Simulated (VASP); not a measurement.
# Au (Fm-3m) in VASP: a series of runs

Au is run at these levels: r2SCAN; tasks: single point.

Program: VASP 6.6.1. These are calculated values, not measurements. Logs are shortened: lines on timing, memory, paths and dates and some standing lists are left out, and cuts for length are marked.

## Step 1: The cell of the first run

The structure is cubic, space group Fm-3m (No. 225). The conventional cell has a = 4.080 Å, b = 4.080 Å, c = 4.080 Å, α = 90.00°, β = 90.00°, γ = 90.00°. Au (site symmetry m-3m) has 12 Au at 2.88 Å within 3.8 Å.

## Step 2: Single point, r2SCAN, non-collinear spin, zero start, spin-orbit coupling

Input file POSCAR:

```
Au
1.0
    0.0000000000      2.0399988786      2.0399988786
    2.0399988786      0.0000000000      2.0399988786
    2.0399988786      2.0399988786      0.0000000000
Au
1
Direct
    0.0000000000      0.0000000000      0.0000000000
```

Input file INCAR.step1:

```
PREC = Accurate
ENCUT = 550
ISMEAR = 0
SIGMA = 0.05
LREAL = False
LASPH = True
NELM = 200
MAGMOM = 0 0 0
LSORBIT = True
GGA_COMPAT = False
LMAXMIX = 4
NBANDS = 22
GGA = PE
ALGO = Normal
EDIFF = 1E-5
LWAVE = True
LCHARG = False
```

Input file INCAR.step2:

```
PREC = Accurate
ENCUT = 550
EDIFF = 1E-6
ISMEAR = 0
SIGMA = 0.05
LREAL = False
LASPH = True
NELM = 200
ALGO = Normal
ISIF = 2
LWAVE = False
LCHARG = True
MAGMOM = 0 0 0
LORBIT = 11
LSORBIT = True
GGA_COMPAT = False
LORBMOM = True
LMAXMIX = 4
METAGGA = R2SCAN
LMIXTAU = True
LVHAR = True
NBANDS = 22
ISTART = 1
```

Input file KPOINTS:

```
regular mesh
0
Gamma
  8 8 8
```

Potentials or basis: VASP PAW PBE potentials, release 64 (Au).

Command:

```bash
$ cat potpaw_PBE.64/Au/POTCAR > POTCAR
$ cp INCAR.step1 INCAR
$ mpirun -np 1 vasp_ncl > vasp.out
$ cp INCAR.step2 INCAR
$ mpirun -np 1 vasp_ncl > vasp.out
```

OUTCAR:

```text
PREC = Accurate
   ENCUT = 550
   EDIFF = 1E-6
   ISMEAR = 0
   LREAL = False
   LASPH = True
   NELM = 200
   ISIF = 2
   LORBIT = 11
   LSORBIT = True
   METAGGA = R2SCAN
   ISTART = 1

 ion  position               nearest neighbor table
   1  0.000  0.000  0.000-

  LATTYP: Found a face centered cubic cell.
 ALAT       =     4.0799977572

  Lattice vectors:

 A1 = (   0.0000000000,   2.0399988786,   2.0399988786)
 A2 = (   2.0399988786,   0.0000000000,   2.0399988786)
 A3 = (   2.0399988786,   2.0399988786,   0.0000000000)

Analysis of symmetry for initial positions (statically):
=====================================================================
 Subroutine PRICEL returns:
 Original cell was already a primitive cell.

 Routine SETGRP: Setting up the symmetry group for a
 face centered cubic supercell.

 Subroutine GETGRP returns: Found 48 space group operations
 (whereof 48 operations were pure point group operations)
 out of a pool of 48 trial point group operations.

The static configuration has the point symmetry O_h .

Analysis of symmetry for dynamics (positions and initial velocities):
=====================================================================
 Subroutine PRICEL returns:
 Original cell was already a primitive cell.

 Routine SETGRP: Setting up the symmetry group for a
 face centered cubic supercell.

 Subroutine GETGRP returns: Found 48 space group operations
 (whereof 48 operations were pure point group operations)
 out of a pool of 48 trial point group operations.

The dynamic configuration has the point symmetry O_h .

Analysis of structural, dynamic, and magnetic symmetry:
=====================================================================
 Subroutine PRICEL returns:
 Original cell was already a primitive cell.

 Routine SETGRP: Setting up the symmetry group for a
 face centered cubic supercell.

 Subroutine GETGRP returns: Found 48 space group operations
 (whereof 48 operations were pure point group operations)
 out of a pool of 48 trial point group operations.

The overall configuration has the point symmetry O_h .

 Subroutine INISYM returns: Found 48 space group operations
 (whereof 48 operations are pure point group operations),
 and found     1 'primitive' translations

----------------------------------------------------------------------------------------

                                     Primitive cell

  volume of cell :      16.9793

  direct lattice vectors                    reciprocal lattice vectors
     0.000000000  2.039998879  2.039998879    -0.245098174  0.245098174  0.245098174
     2.039998879  0.000000000  2.039998879     0.245098174 -0.245098174  0.245098174
     2.039998879  2.039998879  0.000000000     0.245098174  0.245098174 -0.245098174

  length of vectors
     2.884994081  2.884994081  2.884994081     0.424522490  0.424522490  0.424522490

  position of ions in fractional coordinates (direct lattice)
     0.000000000  0.000000000  0.000000000

  ion indices of the primitive-cell ions
   primitive index   ion index
                 1           1

----------------------------------------------------------------------------------------

 KPOINTS: regular mesh

Automatic generation of k-mesh.
 Grid dimensions read from file:
 generate k-points for:    8    8    8

 Generating k-lattice:

  Cartesian coordinates                     Fractional coordinates (reciprocal lattice)
    -0.030637272  0.030637272  0.030637272     0.125000000  0.000000000  0.000000000
     0.030637272 -0.030637272  0.030637272     0.000000000  0.125000000  0.000000000
     0.030637272  0.030637272 -0.030637272     0.000000000  0.000000000  0.125000000

[... 48 lines left out ...]
   ISTART =      1    job   : 0-new  1-cont  2-samecut
   ICHARG =      0    charge: 1-file 2-atom 10-const
   ISPIN  =      1    spin polarized calculation?
   LNONCOLLINEAR =      T non collinear calculations
   LSORBIT =      T    spin-orbit coupling
   LASPH  =      T    aspherical Exc in radial PAW
   ENCUT  =  550.0 eV  40.42 Ry    6.36 a.u.   5.52  5.52  5.52*2*pi/ulx,y,z
   NELM   =    200;   NELMIN=  2; NELMDL=  0     # of ELM steps
   EDIFF  = 0.1E-05   stopping-criterion for ELM
   LREAL  =      F    real-space projection
   EDIFFG = 0.1E-04   stopping-criterion for IOM
   NSW    =      0    number of steps for IOM
   IBRION =     -1    ionic relax: 0-MD 1-quasi-New 2-CG
   NFREE  =      0    steps in history (QN), initial steepest desc. (CG)
   ISIF   =      2    stress and relaxation
   ISYM   =      2    0-nonsym 1-usesym 2-fastsym
   POTIM  = 0.5000    time-step for ionic-motion
   TEBEG  =    0.0;   TEEND  =   0.0 temperature during run
   PSTRESS=    0.0 pullay stress
   NELECT =      11.0000    total number of electrons
   NUPDOWN=      -1.0000    fix difference up-down
   EMIN   =  10.00;   EMAX   =-10.00  energy-range for DOS
   EFERMI =   0.00;   METHOD = LEGACY
   ISMEAR =     0;   SIGMA  =   0.05  broadening in eV -4-tet -1-fermi 0-gaus
   EFERMI_NEDOS =   21; number of points for ismear=-14 and -15
   IALGO  =     38    algorithm
   IMIX   =      4    mixing-type and parameters
     AMIX     =   0.40;   BMIX     =  1.00
     AMIX_MAG =   1.60;   BMIX_MAG =  1.00
  volume/ion in A,a.u.               =      16.98       114.58
  Fermi-wavevector in a.u.,A,eV,Ry     =   1.416552  2.676895 27.301710  2.006619
  Thomas-Fermi vector in A             =   2.537874
   LORBIT       =     11    0 simple, 1 ext, 2 COOP (PROOUT), +10 PAW based schemes
   METAGGA = R2SCAN    functional components
   LHFCALC =     F    Hartree Fock is set to
   AEXX    =    0.0000 exact exchange contribution
   IVDW    =     0    specifies the selected vdW correction
   LEPSILON=     F    determine dielectric tensor
   LRPA    =     F    only Hartree local field effects (RPA)
 Gauss-broadening in eV      SIGMA  =   0.05
  energy-cutoff  :      550.00
  volume of cell :       16.98
 maximum number of plane-waves:      1062
 NGX is ok and might be reduce to    24

 number of electron      11.0000000 magnetization       0.0000000     -0.0000000     -0.0000000

 number of electron      11.0000000 magnetization      -0.0000000      0.0000000      0.0000000

 Free energy of the ion-electron system (eV)
  ---------------------------------------------------
  ext. energy  EPLUGINS =         0.00000000
  ---------------------------------------------------
  free energy    TOTEN  =       -50.82027587 eV

  energy without entropy =      -50.81875911  energy(sigma->0) =      -50.81951749

 E-fermi :   9.3406     XC(G=0): -13.6687

 val. band max:        9.3033070120   @ k =   0.5000   0.2500   0.1250
 cond. band min:       9.5862184534   @ k =   0.5000   0.3750   0.1250
 fundamental gap:      0.2829114414
 Fermi energy:         9.3405882431

 k-point     1 :       0.0000    0.0000    0.0000
  band No.  band energies     occupation
      1      -0.7558      1.00000
      2      -0.7558      1.00000
      3       3.7925      1.00000
      4       3.7925      1.00000
      5       3.7926      1.00000
      6       3.7926      1.00000
[... 589 lines left out ...]
     21      34.3378      0.00000
     22      34.3378      0.00000

 [... further k-points ...]

------------------------ aborting loop because EDIFF is reached ----------------------------------------

  FORCE on cell =-STRESS in cart. coord.  units (eV):
  Direction    XX          YY          ZZ          XY          YZ          ZX
  --------------------------------------------------------------------------------------
  -------------------------------------------------------------------------------------
  Total        0.6059092      0.6059092      0.6059092      0.0000000     -0.0000000      0.0000000
  in kB       57.1739734     57.1739734     57.1739734      0.0000000     -0.0000000      0.0000000
  external PRESSURE =      57.1739734 kB  Pullay stress =       0.0000000 kB

 VOLUME and BASIS-vectors are now :
 -----------------------------------------------------------------------------
  energy-cutoff  :      550.00
  volume of cell :       16.98
      direct lattice vectors                 reciprocal lattice vectors
     0.000000000  2.039998879  2.039998879    -0.245098174  0.245098174  0.245098174
     2.039998879  0.000000000  2.039998879     0.245098174 -0.245098174  0.245098174
     2.039998879  2.039998879  0.000000000     0.245098174  0.245098174 -0.245098174

 POSITION                                       TOTAL-FORCE (eV/Angst)
 -----------------------------------------------------------------------------------
      0.00000      0.00000      0.00000         0.000000      0.000000      0.000000
 -----------------------------------------------------------------------------------
    total drift:                                0.000000      0.000000      0.000000

  FREE ENERGIE OF THE ION-ELECTRON SYSTEM (eV)
  ---------------------------------------------------
  free  energy   TOTEN  =       -50.8202758692 eV

  energy  without entropy=      -50.8187591063  energy(sigma->0) =      -50.81951749

 orbital moment (x)

 # of ion     p       d       tot
 ----------------------------------------
  1        -0.000  -0.000  -0.000
 ----------------------------------------
           -0.000  -0.000  -0.000

 orbital moment (y)

 # of ion     p       d       tot
 ----------------------------------------
  1         0.000   0.000   0.000
 ----------------------------------------
            0.000   0.000   0.000

 orbital moment (z)

 # of ion     p       d       tot
 ----------------------------------------
  1         0.000   0.000   0.000
 ----------------------------------------
            0.000   0.000   0.000

 Spin-Orbit-Coupling matrix elements

 Ion:    1  E_soc:     -0.5550727
 l=   1
     0.0000000    -0.0244553    -0.0244553
    -0.0244553     0.0000000    -0.0244553
    -0.0244553    -0.0244553     0.0000000
 l=   2
     0.0000000    -0.0149056     0.0000000    -0.0149056    -0.0531512
    -0.0149056     0.0000000    -0.0398634    -0.0149056    -0.0132878
     0.0000000    -0.0398634     0.0000000    -0.0398634     0.0000000
    -0.0149056    -0.0149056    -0.0398634     0.0000000    -0.0132878
    -0.0531512    -0.0132878     0.0000000    -0.0132878     0.0000000
 l=   3
     0.0000000     0.0000000     0.0000000     0.0000000     0.0000000     0.0000000     0.0000000
     0.0000000     0.0000000     0.0000000     0.0000000     0.0000000     0.0000000     0.0000000
     0.0000000     0.0000000     0.0000000     0.0000000     0.0000000     0.0000000     0.0000000
     0.0000000     0.0000000     0.0000000     0.0000000     0.0000000     0.0000000     0.0000000
     0.0000000     0.0000000     0.0000000     0.0000000     0.0000000     0.0000000     0.0000000
     0.0000000     0.0000000     0.0000000     0.0000000     0.0000000     0.0000000     0.0000000
     0.0000000     0.0000000     0.0000000     0.0000000     0.0000000     0.0000000     0.0000000

 total charge

# of ion       s       p       d       tot
------------------------------------------
    1        0.552   0.364   8.775   9.691

 magnetization (x)

# of ion       s       p       d       tot
------------------------------------------
    1        0.000   0.000   0.000   0.000

 magnetization (y)

# of ion       s       p       d       tot
------------------------------------------
    1        0.000   0.000   0.000   0.000

 magnetization (z)

# of ion       s       p       d       tot
------------------------------------------
    1       -0.000  -0.000  -0.000  -0.000
```

Run time: 1.7 min. Hardware: 1 thread of Intel Xeon (Emerald Rapids), shared host; peak memory 0.23 GiB.

What came out:

```yaml
Free_energy: -50.8203 eV
Pressure: 5.7 GPa
Net_moment: 0.00 μB per cell
Valence_electrons_inside_the_program's_atomic_spheres: Au 9.69
```

Moments on the atoms (μB; x, y, z):
```
Au  0.00 0.00 0.00
```

Caveat: the cell stands under pressure; the PAW data sets were made with another functional, which shifts forces and pressure a little.

## Step 3: Single point, r2SCAN, non-collinear spin, zero start, spin-orbit coupling (16.30 Å³/atom)

This run uses another cell than the first one, of 16.30 Å³/atom.

Input file POSCAR:

```
Au
1.0
    0.0000000000      2.0124279464      2.0124279464
    2.0124279464      0.0000000000      2.0124279464
    2.0124279464      2.0124279464      0.0000000000
Au
1
Direct
    0.0000000000      0.0000000000      0.0000000000
```

Input file INCAR.step1:

```
SYSTEM = Au
PREC = Accurate
ENCUT = 550
ISMEAR = 0
SIGMA = 0.05
LREAL = .False.
LASPH = .True.
NELM = 200
MAGMOM = 0 0 0
LSORBIT = .True.
GGA_COMPAT = .False.
LMAXMIX = 4
NBANDS = 22
GGA = PE
ALGO = Normal
EDIFF = 1E-5
LWAVE = .True.
LCHARG = .False.
```

Input file INCAR.step2:

```
SYSTEM = Au
PREC = Accurate
ENCUT = 550
EDIFF = 1E-6
ISMEAR = 0
SIGMA = 0.05
LREAL = .False.
LASPH = .True.
NELM = 200
ALGO = Normal
ISIF = 2
LWAVE = .False.
LCHARG = .False.
MAGMOM = 0 0 0
LORBIT = 11
LSORBIT = .True.
GGA_COMPAT = .False.
LORBMOM = .True.
LMAXMIX = 4
METAGGA = R2SCAN
LMIXTAU = .True.
NBANDS = 22
ISTART = 1
```

Input file KPOINTS:

```
regular mesh
0
Gamma
  8 8 8
  0 0 0
```

Potentials or basis: VASP PAW PBE potentials, release 64 (Au).

Command:

```bash
$ cat potpaw_PBE.64/Au/POTCAR > POTCAR
$ cp INCAR.step1 INCAR
$ mpirun -np 1 vasp_ncl > vasp.out
$ cp INCAR.step2 INCAR
$ mpirun -np 1 vasp_ncl > vasp.out
```

It took 97 s on 1 thread of Intel Xeon 8481C, shared host; peak memory 0.22 GiB.

Results (log left out):

```
Free energy                                           : -50.7780 eV
Pressure                                              : 14.5 GPa
Net moment                                            : 0.00 μB per cell
Valence electrons inside the program's atomic spheres : Au 9.75
```

Moments on the atoms (μB; x, y, z):
```
Au  0.00 0.00 0.00
```

Caveat: the cell stands under pressure; the PAW data sets were made with another functional, which shifts forces and pressure a little.

## Step 4: Single point, r2SCAN

Input file POSCAR:

```
Au
1.0
    0.0000000000      2.0399988786      2.0399988786
    2.0399988786      0.0000000000      2.0399988786
    2.0399988786      2.0399988786      0.0000000000
Au
1
Direct
    0.0000000000      0.0000000000      0.0000000000
```

Input file INCAR.step1:

```
ALGO = Normal
EDIFF = 1E-5
ENCUT = 550
GGA = PE
GGA_COMPAT = False
ISMEAR = 0
LASPH = True
LCHARG = False
LREAL = False
LWAVE = True
NBANDS = 12
NELM = 120
PREC = Accurate
SIGMA = 0.05
```

Input file INCAR.step2:

```
ALGO = Normal
EDIFF = 1E-6
ENCUT = 550
GGA_COMPAT = False
ISIF = 2
ISMEAR = 0
ISTART = 1
LASPH = True
LCHARG = False
LMIXTAU = True
LREAL = False
LWAVE = False
METAGGA = R2SCAN
NBANDS = 12
NELM = 120
PREC = Accurate
SIGMA = 0.05
```

Input file KPOINTS:

```
k-points
0
Gamma
  14 14 14
```

Command:

```bash
$ cat potpaw_PBE.64/Au/POTCAR > POTCAR
$ cp INCAR.step1 INCAR
$ mpirun -np 1 vasp_std > vasp.out
$ cp INCAR.step2 INCAR
$ mpirun -np 1 vasp_std > vasp.out
```

Run time: 37 s. Hardware: 1 thread of Intel Xeon 8481C, shared host; peak memory 0.16 GiB.

The run converged. Its results:

- Free energy: -50.5817 eV
- Pressure: 5.8 GPa
- Band gap on the k mesh: zero (an odd number of electrons rules out a gap without spin polarisation)

Levels at points of the mesh, in eV from the Fermi level:
| k point | band 4 | band 5 | band 6 | band 7 | band 8 | band 9 |
| --- | --- | --- | --- | --- | --- | --- |
| (0.00, 0.00, 0.00) | -4.89 | -3.35 | -3.35 | 15.40 | 19.52 | 19.52 |
| (0.50, 0.00, 0.00) | -2.09 | -2.09 | -0.74 | 3.28 | 14.89 | 18.04 |
| (0.50, 0.50, 0.00) | -1.75 | -1.75 | 1.26 | 6.12 | 10.62 | 10.62 |

Caveat: the cell stands under pressure; the PAW data sets were made with another functional, which shifts forces and pressure a little; spin-orbit coupling is left out, which moves the levels of the heavy elements.

## Step 5: Summary

```tsv
spin	cell	k mesh	pressure (GPa)	moment (μB)
non-collinear, zero start, SOC	a = 2.885 Å, angles 60.0°, 1 atom	8 × 8 × 8	5.7	0.00
non-collinear, zero start, SOC	a = 2.846 Å, angles 60.0°, 1 atom	8 × 8 × 8	14.5	0.00
off	a = 2.885 Å, angles 60.0°, 1 atom	14 × 14 × 14	5.8	-
```

Alike in all rows: task single point; level r2SCAN; potentials or basis VASP PAW PBE potentials, release 64 (Au); cutoff (eV) 550; smearing gaussian 0.05 eV.

Caveats: the cell stands under pressure; the PAW data sets were made with another functional, which shifts forces and pressure a little; spin-orbit coupling is left out, which moves the levels of the heavy elements (at least some runs).

Absolute energies hang on the potentials; compare differences alone.

The gap in the log of VASP goes by the Fermi energy; the results here count the filled bands.